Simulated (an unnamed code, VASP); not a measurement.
## TiCo2: VASP beside the unnamed code

The input INCAR:

```
SYSTEM = TiCo2
PREC = Accurate ; ENCUT = 600
EDIFF = 1E-7 ; ISMEAR = 0
SIGMA = 0.1 ; LREAL = .FALSE.
LASPH = .TRUE. ; NELM = 100
ALGO = Fast ; ISIF = 3
LWAVE = .FALSE. ; LCHARG = .FALSE.
GGA = PE ; IBRION = 2
NSW = 100 ; EDIFFG = -0.01
```

Contents of KPOINTS:

```
Automatic mesh
0
G
  12 12 16
  0 0 0
```

POSCAR

```
TiCo2
1.0
    3.9549730174      0.0000000000      0.0000000000
   -1.9774865087      3.4251071044      0.0000000000
    0.0000000000      0.0000000000      2.7595582612
Ti Co
1 2
Direct
    0.0000000000      0.0000000000      0.0000000000
    0.3333333333      0.6666666667      0.5000000000
    0.6666666667      0.3333333333      0.5000000000
```

Input for the unnamed code:

```yaml
crystal:
  lattice:
    - [3.9549730174, 0.0, 0.0]
    - [-1.9774865087, 3.4251071044, 0.0]
    - [0.0, 0.0, 2.7595582612]
  atoms:
    - { symbol: Ti, position: [0.0, 0.0, 0.0] }
    - { symbol: Co, position: [0.3333333333, 0.6666666667, 0.5] }
    - { symbol: Co, position: [0.6666666667, 0.3333333333, 0.5] }
basis:
  ecutwfc: 420
kpoints:
  mp_grid: { grid: [12, 12, 16] }
hamiltonian:
  xc: pbe
scf:
  occupations: { method: gaussian, width: 0.1 }
output:
  forces: true
  stress: true
  eigenvalues: true
  write_density: true
  write_potential: true
  elf: true
  volumetric_format: npy
relax:
  adjacent_minimum: "off"
  f_tol: 0.01
  max_steps: 80
  cell: { stress_tol: 0.05 }
```

Alike in both runs: task relaxation of cell and atoms; functional PBE; k mesh 12 × 12 × 16; occupations gaussian, width 0.1 eV; no spin polarisation.

|  | VASP | unnamed code |
| --- | --- | --- |
| version | VASP 6.6.1 | unnamed code |
| potentials or method | VASP PAW PBE potentials, release 64 (Ti_sv, Co), cutoff 600 eV | scalar-relativistic, plane waves, PAW |
| valence electrons in the cell | 30 | 46 |

```tsv
	VASP	unnamed code	unnamed code less VASP
gap on the k mesh at the Fermi level, each at its own relaxed structure (eV)	none	none	-
relaxed volume (Å³/atom)	12.49	12.52	+0.028
relaxed cell length with the largest relative difference (Å)	3.928	3.935	+0.0068
```

A gap of «none» marks a metal or a gap that the smearing closes. VASP's potentials hold 30 valence electrons a cell and the unnamed code's 46, so a difference there can come from the potentials and not from the codes.

Cost of the runs:

- unnamed code: 11 s of wall time on 4 threads of an Intel Xeon Platinum 8488C (Sapphire Rapids), started by `dft run input.yaml --threads 4 --pin off --max-ram 8192MiB --backend cpu --events-out ev --progress --plain --runs-dir out`.

Each run was timed once on a shared host, so it is rough. The unnamed code's time covers its whole relaxation, of 5 steps. The unnamed code was a development build.
